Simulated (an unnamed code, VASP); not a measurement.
# MgO in VASP and in the unnamed code

INCAR

```
ALGO     = Normal         # electronic algorithm
EDIFF    = 1E-6           # SCF threshold, eV
ENCUT    = 520            # plane-wave cutoff, eV
GGA      = CA             # functional
ISIF     = 2              # what is computed and relaxed
ISMEAR   = 0              # smearing method
LASPH    = T              # aspherical terms in the spheres
LCHARG   = F              # write CHGCAR
LREAL    = F              # projectors in reciprocal space
LWAVE    = F              # write WAVECAR
NBANDS   = 36             # bands
NELM     = 100            # most SCF steps
PREC     = Accurate       # precision mode
SIGMA    = 0.05           # smearing width, eV
```

KPOINTS

```
k-points
0
Gamma
  9 9 2
```

File POSCAR:

```
MgO
1.0
    2.0806186598     -2.0806186598      0.0000000000
    2.0806186598      0.0000000000     -2.0806186598
    9.3045095194      8.7843548545      8.2642001895
Mg O
6 6
Direct
    1.0000000000     -0.0888206374      0.3552825496
    0.3333333333      0.2839885348      0.1973791942
    0.6666666667      0.5383701904      0.5131859050
    1.0000000000      0.7927518460      0.8289926158
    0.3333333333      0.1655610182      0.6710892604
    0.6666666667      0.6567977070      0.0394758388
    0.6666666667      0.5975839487      0.2763308719
    0.0000000000     -0.0296068791      0.1184275165
    0.3333333333      0.2247747765      0.4342342273
    0.6666666667      0.4791564321      0.7500409381
    1.0000000000      0.8519656043      0.5921375827
    0.3333333333      0.1063472600      0.9079442935
```

Input for the unnamed code:

```yaml
crystal:
  lattice:
    - [2.0806186598, -2.0806186598, 0.0]
    - [2.0806186598, 0.0, -2.0806186598]
    - [9.3045095194, 8.7843548545, 8.2642001895]
  atoms:
    - { symbol: Mg, position: [1.0, -0.0888206374, 0.3552825496] }
    - { symbol: Mg, position: [0.3333333333, 0.2839885348, 0.1973791942] }
    - { symbol: Mg, position: [0.6666666667, 0.5383701904, 0.513185905] }
    - { symbol: Mg, position: [1.0, 0.792751846, 0.8289926158] }
    - { symbol: Mg, position: [0.3333333333, 0.1655610182, 0.6710892604] }
    - { symbol: Mg, position: [0.6666666667, 0.656797707, 0.0394758388] }
    - { symbol: O, position: [0.6666666667, 0.5975839487, 0.2763308719] }
    - { symbol: O, position: [0.0, -0.0296068791, 0.1184275165] }
    - { symbol: O, position: [0.3333333333, 0.2247747765, 0.4342342273] }
    - { symbol: O, position: [0.6666666667, 0.4791564321, 0.7500409381] }
    - { symbol: O, position: [1.0, 0.8519656043, 0.5921375827] }
    - { symbol: O, position: [0.3333333333, 0.10634726, 0.9079442935] }
basis:
  ecutwfc: 520.0
kpoints:
  mp_grid: { grid: [9, 9, 2] }
hamiltonian:
  xc: lda
  pseudopotentials: { kind: paw, paw: { folder: soft_1 } }
scf:
  occupations: { method: gaussian, width: 0.05 }
output:
  forces: true
  stress: true
  eigenvalues: true
```

Alike in both runs: task single point; functional LDA; k mesh 9 × 9 × 2; occupations gaussian, width 0.05 eV; no spin polarisation.

```csv
,VASP,unnamed code
version,VASP 6.6.1,unnamed code
potentials or method,"VASP PAW LDA potentials, release 64 (Mg, O), cutoff 520 eV","scalar-relativistic, plane waves, PAW"
valence electrons in the cell,48,96
```

```tsv
	VASP	unnamed code	unnamed code less VASP
gap on the k mesh at the Fermi level (eV)	0.34	0.38	+0.041
least direct gap on the mesh (eV)	0.34	0.38	+0.041
pressure (GPa)	-4.6	-3.0	+1.68
traceless stress, the component that is largest in VASP (GPa)	-5.79	-5.80	-0.008
rms of the force components (eV/Å)	0.851	0.850	-0.0009
```

LDA's correlation is that of Perdew and Zunger in VASP and of Perdew and Wang (1992) in the unnamed code. Atom by atom the forces differ by 0.007 eV/Å (rms over components). VASP's potentials hold 48 valence electrons a cell and the unnamed code's 96, so a difference there can come from the potentials and not from the codes.

How long it took:

|  | VASP | unnamed code |
| --- | --- | --- |
| wall time | not given | 54 s |
| run on | 1 core | 2 threads |
| processor | AMD EPYC 9R14 (Zen 4) | Arm Neoverse N1 |
| launch command | `mpirun -np 1 vasp_std > vasp.out` | `dft run input.yaml --threads 2 --pin off --max-ram 4096MiB --backend cpu --events-out ev --progress --plain --runs-dir out` |

Each time is that of a single run on a shared host, so it is rough. A time includes anything else that the run computed. The unnamed code was a development build.
